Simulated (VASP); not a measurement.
# Se: single point with PBE0

The system is Se.

```
Se
1.0
     2.81056    0.00000    0.00000
     0.00000    2.81056    0.00000
     0.00000    0.00000    2.81056
Se
1
Cartesian
  0.0000 0.0000 0.0000
```

This isn't the form of Se at room conditions, which is trigonal, of chains.

| Quantity | Value |
| --- | --- |
| Program | VASP 6.6.1 |
| Task | single point |
| Functional | PBE0 |
| Potentials or basis | VASP PAW PBE potentials, release 64 (Se) |
| Cutoff | 520 eV |
| k mesh | 5 × 5 × 5 |
| Occupations | fermi-dirac, width 0.05 eV |
| Spin | no spin polarisation |
| Dipole correction | no |
| Grid for exact exchange (PRECFOCK) | Normal |
| Further INCAR settings | ALGO = Normal; EDIFF = 1e-06; NBANDS = 9 |
| Share of exact exchange | 0.25 |

The pressure is -4.4 GPa and the band gap on the k mesh is zero (bands 3 and 4 overlap by 7.28 eV).

Levels at points of the mesh, in eV from the Fermi level:
| k point | band 1 | band 2 | band 3 | band 4 | band 5 | band 6 | band 7 | band 8 |
| --- | --- | --- | --- | --- | --- | --- | --- | --- |
| (0.00, 0.00, 0.00) | -17.61 | 2.86 | 2.86 | 2.86 | 9.52 | 9.52 | 9.82 | 24.93 |

Wall time 27 s on 1 thread of Intel(R) Xeon(R) Platinum 8488C (Sapphire Rapids), on a shared host, peak memory 0.14 GiB.

Caveat: the k points lie up to 0.45 Å⁻¹ apart, too coarse for converged energies and pressures of a metal; the PAW data sets were made with another functional, which shifts forces and pressure a little.
